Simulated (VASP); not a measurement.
Here is a VASP 6.6.1 calculation.

POSCAR

```
CdS
1.0
    4.1500000000      0.0000000000      0.0000000000
   -2.0750000000      3.5940050000      0.0000000000
    0.0000000000      0.0000000000      6.7370000000
Cd S
2 2
Direct
    0.3333333333      0.6666666667      0.0000000000
    0.6666666667      0.3333333333      0.5000000000
    0.3333333333      0.6666666667      0.3750000000
    0.6666666667      0.3333333333      0.8750000000
```

The input INCAR.step1:

```
ALGO     = Normal         # electronic algorithm
EDIFF    = 1E-5           # SCF threshold, eV
ENCUT    = 440            # plane-wave cutoff, eV
GGA      = PE             # functional
GGA_COMPAT= False        
ISIF     = 2              # what is computed and relaxed
ISMEAR   = -1             # smearing method
LASPH    = True           # aspherical terms in the spheres
LCHARG   = False          # write CHGCAR
LREAL    = False          # projectors in reciprocal space
LWAVE    = True           # write WAVECAR
NBANDS   = 26             # bands
NELM     = 120            # most SCF steps
PREC     = Accurate       # precision mode
SIGMA    = 0.02           # smearing width, eV
```

File INCAR.step2:

```
AEXX     = 0.1            # exact-exchange fraction
ALGO     = Normal         # electronic algorithm
EDIFF    = 1E-6           # SCF threshold, eV
ENCUT    = 440            # plane-wave cutoff, eV
GGA_COMPAT= False        
ISIF     = 2              # what is computed and relaxed
ISMEAR   = -1             # smearing method
ISTART   = 1            
LASPH    = True           # aspherical terms in the spheres
LCHARG   = False          # write CHGCAR
LHFCALC  = True           # exact exchange
LMIXTAU  = True         
LREAL    = False          # projectors in reciprocal space
LWAVE    = False          # write WAVECAR
METAGGA  = R2SCAN         # meta-GGA
NBANDS   = 26             # bands
NELM     = 120            # most SCF steps
PREC     = Accurate       # precision mode
PRECFOCK = Normal       
SIGMA    = 0.02           # smearing width, eV
```

KPOINTS

```
k-points
0
Gamma
  3 3 2
```

Potentials or basis: VASP PAW PBE potentials, release 64 (Cd, S).

Run with:

```bash
$ cat potpaw_PBE.64/Cd/POTCAR potpaw_PBE.64/S/POTCAR > POTCAR
$ cp INCAR.step1 INCAR
$ mpirun -np 1 vasp_std > vasp.out
$ cp INCAR.step2 INCAR
$ mpirun -np 1 vasp_std > vasp.out
```

Question: What does it give for the largest force?

Answer: 0.029 eV/Å.

Question: Predict the pressure.

Answer: 0.8 GPa.

Question: Estimate the band gap on the k mesh.

Answer: 2.28 eV.

Stress tensor (GPa, compression positive):
```
0.89 0.00 0.00
0.00 0.89 0.00
0.00 0.00 0.67
```

Caveat: the k points lie up to 0.58 Å⁻¹ apart; the PAW data sets were made with another functional, which shifts forces and pressure a little.

The r2SCANh single point behind this (4 atoms in its input) took 7.8 min of wall time on one MPI rank of Intel Xeon 8481C. The host was shared with other jobs.
